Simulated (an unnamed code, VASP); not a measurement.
Mg2Cl: VASP beside the unnamed code

```
Mg Cl
1.0
     5.61340    0.00000    0.00000
     0.00000    8.19932    0.00000
     0.00000    0.00000    3.31647
Mg Cl
4 2
Cartesian
  1.8287 6.9747 1.6582
  4.6354 5.3242 0.0000
  3.7847 1.2246 1.6582
  0.9780 2.8751 0.0000
  2.8067 4.0997 1.6582
  0.0000 0.0000 0.0000
```

Alike in both runs: functional PBE; k mesh 4 × 2 × 6; occupations gaussian, width 0.1 eV; no spin polarisation.

The unnamed code relaxed the structure, and its values are those at the end. VASP's run is a single point on that final structure, the one shown.

```csv
,VASP,unnamed code
version,VASP 6.6.1,unnamed code
potentials or method,"VASP PAW PBE potentials, release 64 (Mg, Cl)","scalar-relativistic, plane waves, PAW"
plane-wave cutoff (eV),520,420
valence electrons in the cell,22,54
```

|  | VASP | unnamed code | unnamed code less VASP |
| --- | --- | --- | --- |
| gap on the k mesh at the Fermi level (eV) | none | none | - |
| pressure (GPa) | -0.1 | 0.0 | +0.10 |
| rms of the force components (eV/Å) | 0.015 | 0.013 | -0.0011 |

A gap of «none» marks a metal or a gap that the smearing closes. VASP's potentials hold 22 valence electrons a cell and the unnamed code's 54, so a difference there can come from the potentials and not from the codes.

The k mesh is coarse, so the values compare programs but aren't converged.

Cost of the runs:

|  | VASP | unnamed code |
| --- | --- | --- |
| wall time | not given | 20 s |
| run on | 1 core | 1 thread |
| processor | Intel Xeon 6975P-C (Granite Rapids) | Arm Neoverse V1 |
| launch command | `mpirun -np 1 vasp_std > vasp.out` | `dft run input.yaml --threads 1 --pin off --max-ram 2560MiB --backend cpu --events-out ev --progress --plain --runs-dir out` |

Each time is that of a single run on a shared host, so it is rough. The unnamed code's time covers its whole relaxation, of 3 steps. The unnamed code was a development build.
